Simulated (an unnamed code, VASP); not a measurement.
**One calculation of AgCl, two programs**

```xyz
4
Lattice="4.1423 0.0000 0.1831 0.0000 4.1471 0.0000 -0.2887 0.0000 5.2365" Properties=species:S:1:pos:R:3 pbc="T T T"
Ag    0.9636    1.0368    1.3549
Ag    2.8899    3.1103    4.0647
Cl    3.0347    3.1103    1.4465
Cl    0.8189    1.0368    3.9732
```

Change from the starting cell: epitaxial_xy strain +5.8%.

Alike in both runs: task single point; functional PBE; k mesh 6 × 6 × 6; occupations fermi-dirac, width 0.02 eV; no spin polarisation.

```csv
,VASP,unnamed code
version,VASP 6.6.1,unnamed code
potentials or method,"VASP PAW PBE potentials, release 64 (Ag, Cl)","plane waves, PAW"
plane-wave cutoff (eV),520,420
valence electrons in the cell,36,52
```

```tsv
	VASP	unnamed code	unnamed code less VASP
pressure (GPa)	0.0	0.2	+0.12
traceless stress, the component that is largest in VASP (GPa)	1.09	1.15	+0.063
```

VASP's potentials hold 36 valence electrons a cell and the unnamed code's 52, so a difference there can come from the potentials and not from the codes.

Time and hardware:

|  | VASP | unnamed code |
| --- | --- | --- |
| wall time | not given | 5.6 s |
| run on | 1 core | 4 threads |
| processor | Intel Xeon 6975P-C (Granite Rapids) | Arm Neoverse N1 |
| launch command | `mpirun -np 1 vasp_std > vasp.out` | `dft run input.yaml --threads 4 --pin off --max-ram 3686MiB --backend cpu --events-out ev --progress --plain --runs-dir out` |

Each run was timed once on a host shared with other jobs, which can slow it. A time includes anything else that the run computed. The unnamed code was a development build. These times show the scale of the cost.
